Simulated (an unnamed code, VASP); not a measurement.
# B: VASP beside the unnamed code

```
B
1.0
     0.00000    2.69616    0.00000
     0.00000    0.00000    2.69616
     5.39231    0.00000    0.00000
B
6
Direct
  0.50000 0.50000 0.00000
  0.50000 0.50000 0.50000
  0.00000 0.50000 0.25000
  0.00000 0.50000 0.75000
  0.50000 0.00000 0.25000
  0.50000 0.00000 0.75000
```

Alike in both runs: task single point; functional PBE; k mesh 8 × 8 × 4; occupations gaussian, width 0.2 eV; no spin polarisation.

|  | VASP | unnamed code |
| --- | --- | --- |
| version | VASP 6.6.1 | unnamed code |
| potentials or method | VASP PAW PBE potentials, release 64 (B) | scalar-relativistic, plane waves, PAW |
| plane-wave cutoff (eV) | 520 | 420 |
| valence electrons in the cell | 18 | 18 |

|  | VASP | unnamed code | unnamed code less VASP |
| --- | --- | --- | --- |
| gap on the k mesh at the Fermi level (eV) | none | none | - |
| pressure (GPa) | -0.6 | -0.6 | -0.01 |

A gap of «none» marks a metal or a gap that the smearing closes.

Cost of the runs:

|  | VASP | unnamed code |
| --- | --- | --- |
| wall time | not given | 2.6 s |
| run on | 1 core | 1 thread |
| processor | Intel Xeon 8259CL | Arm Neoverse N1 |
| launch command | `mpirun -np 1 vasp_std > vasp.out` | `dft run input.yaml --threads 1 --pin off --max-ram 2560MiB --backend cpu --events-out ev --progress --plain --runs-dir out` |

Each time is that of a single run on a shared host, so it is rough. A time includes anything else that the run computed. The unnamed code was a development build. These times show the scale of the cost.
